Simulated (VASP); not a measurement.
## TiSi (zincblende type): electric field gradients with PBE

The system is TiSi (zincblende type).

```
Ti Si
1.0
     0.00000    2.87108    2.87108
     2.87108    0.00000    2.87108
     2.87108    2.87108    0.00000
Ti Si
1 1
Direct
  0.00000 0.00000 0.00000
  0.25000 0.25000 0.25000
```

| Quantity | Value |
| --- | --- |
| Program | VASP 6.6.1 |
| Task | electric field gradients |
| Functional | PBE |
| Potentials or basis | VASP PAW PBE potentials, release 64 (Ti_sv, Si) |
| Cutoff | 400 eV |
| k mesh | 12 × 12 × 12 |
| Occupations | fermi-dirac, width 0.05 eV |
| Spin | no spin polarisation |
| Dipole correction | no |
| Further INCAR settings | ALGO = Normal; EDIFF = 1e-08; NBANDS = 15 |

```json
{"Pressure": "1.5 GPa", "Band gap on the k mesh": "0.12 eV", "Largest electric field gradient by atom": "under 0.05 V/Å² on every atom"}
```

Levels at points of the mesh, in eV from the valence-band top:
```
           k point  band 4  band 5  band 6  band 7  band 8  band 9  band 10  band 11  band 12  band 13
(0.00, 0.00, 0.00)  -33.11   -7.95   -0.97   -0.97   -0.97    1.10     1.10     5.80     6.28     6.28
(0.50, 0.00, 0.00)  -33.12   -6.44   -2.57   -0.70   -0.70    1.33     1.33     1.52     4.23     4.23
(0.50, 0.50, 0.00)  -33.12   -5.90   -2.64    0.00    0.00    0.12     1.65     1.71     2.16     2.16
```

Run time: 43 s on 1 thread of Intel Xeon 8481C, on a shared host, peak memory 0.18 GiB.

A k mesh can miss the band edges.
